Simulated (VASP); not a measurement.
Input of a VASP 6.6.1 run:

Contents of POSCAR:

```
Cd
1.0
    2.8256307270      0.0000000000      0.0000000000
   -1.4128153635      2.4470679913      0.0000000000
    0.0000000000      0.0000000000      5.0860698302
Cd
2
Direct
    0.3333333333      0.6666666667      0.2500000000
    0.6666666667      0.3333333333      0.7500000000
```

The input INCAR.step1:

```
SYSTEM = Cd
PREC = Accurate
ENCUT = 600
ISMEAR = 0
SIGMA = 0.1
LREAL = .False.
LASPH = .True.
NELM = 80
GGA = PE
ALGO = Normal
EDIFF = 1E-4
LWAVE = .True.
LCHARG = .False.
```

Contents of INCAR.step2:

```
SYSTEM = Cd
PREC = Accurate
ENCUT = 600
EDIFF = 1E-6
ISMEAR = 0
SIGMA = 0.1
LREAL = .False.
LASPH = .True.
NELM = 80
ALGO = Normal
ISIF = 3
LWAVE = .False.
LCHARG = .False.
METAGGA = R2SCAN
LMIXTAU = .True.
IBRION = 2
NSW = 70
EDIFFG = -0.008
PSTRESS = 200.0
ISTART = 1
```

File KPOINTS:

```
Automatic mesh
0
Gamma
  18 18 8
  0 0 0
```

Potentials or basis: VASP PAW PBE potentials, release 64 (Cd).

Launch:

```console
$ cat potpaw_PBE.64/Cd/POTCAR > POTCAR
$ cp INCAR.step1 INCAR
$ mpirun -np 1 vasp_std > vasp.out
$ cp INCAR.step2 INCAR
$ mpirun -np 1 vasp_std > vasp.out
```

Task: Estimate the band gap on the k mesh.

Result: Zero (bands 12 and 13 overlap by 2.73 eV).

The path:
| step | energy change (eV) | largest force (eV/Å) | pressure (GPa) | volume (Å³) |
| --- | --- | --- | --- | --- |
| 1 | 0.0000 | 0.0000 | 21.61 | 35.17 |
| 2 | -0.1140 | 0.0000 | 17.32 | 36.07 |
| 3 | -0.0629 | 0.0000 | 19.31 | 35.64 |
| 4 | -0.0462 | 0.0000 | 19.72 | 35.48 |
| 5 | 0.0067 | 0.0000 | 21.18 | 34.98 |
| 6 | 0.0355 | 0.0000 | 22.02 | 34.75 |
| 7 | 0.0213 | 0.0000 | 21.61 | 34.86 |
| 8 | 0.0148 | 0.0000 | 21.32 | 34.90 |
| 9 | 0.0030 | 0.0000 | 20.78 | 34.99 |
| 10 | 0.0040 | 0.0000 | 20.82 | 34.98 |
| 11 | -0.0049 | 0.0000 | 20.52 | 35.05 |
| 12 | -0.0186 | 0.0000 | 20.06 | 35.16 |
| 13 | -0.0194 | 0.0000 | 20.04 | 35.17 |

Caveat: the cell is relaxed towards a set pressure, so the run minimises the enthalpy, not the energy; the PAW data sets were made with another functional, which shifts forces and pressure a little.

The r2SCAN cell relaxation behind this (2 atoms in its input) took 68 min (wall time) on one MPI rank of Intel Xeon 8259CL. The host was shared with other jobs.
